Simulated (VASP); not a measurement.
A run of VASP 6.6.1 is set up as follows.

The input POSCAR:

```
NiO
1.0
    0.0000000000      2.0621708800      2.0621708800
    2.0621708800      0.0000000000      2.0621708800
    2.0621708800      2.0621708800      0.0000000000
Ni O
1 1
Direct
    0.0000000000      0.0000000000      0.0000000000
    0.7500000000      0.7500000000      0.7500000000
```

File INCAR.step1:

```
PREC = Accurate
ENCUT = 520
EDIFF = 1E-5
ISMEAR = -1
SIGMA = 0.05
LREAL = F
LASPH = T
NELM = 150
ALGO = Normal
ISIF = 2
LWAVE = T
ISPIN = 2
MAGMOM = 1 0
LORBIT = 11
LMAXMIX = 4
GGA = PE
NBANDS = 19
KPAR = 2
```

Contents of INCAR.step2:

```
PREC = Accurate
ENCUT = 520
EDIFF = 1E-7
ISMEAR = -1
SIGMA = 0.05
LREAL = F
LASPH = T
NELM = 150
ALGO = Normal
ISIF = 2
LWAVE = F
LCHARG = T
ISPIN = 2
MAGMOM = 1 0
LORBIT = 11
LMAXMIX = 4
GGA = PE
LHFCALC = T
AEXX = 0.25
HFSCREEN = 0.3
PRECFOCK = Normal
LVHAR = T
ISTART = 1
NBANDS = 19
KPAR = 2
```

The input KPOINTS:

```
regular mesh
0
Gamma
  6 6 6
```

Potentials or basis: VASP PAW PBE potentials, release 64 (Ni, O).

Run with:

```bash
$ cat potpaw_PBE.64/Ni/POTCAR potpaw_PBE.64/O/POTCAR > POTCAR
$ cp INCAR.step1 INCAR
$ mpirun -np 2 vasp_std > vasp.out
$ cp INCAR.step2 INCAR
$ mpirun -np 2 vasp_std > vasp.out
```

(1) What does it give for the site moments?

(2) What does it give for the band gap on the k mesh?

Results:

(1) Ni +1.62; O +0.36 μB.

(2) zero (filled and empty bands overlap).

Caveat: a cell with one magnetic atom can't hold antiferromagnetic order, which such compounds often take.

Time and hardware: the VASP run behind this (2 atoms in its input) took 36 min of wall time on 2 MPI ranks of Intel Xeon Platinum 8259CL (Skylake/Cascade Lake). The host was shared, so the time is rough.
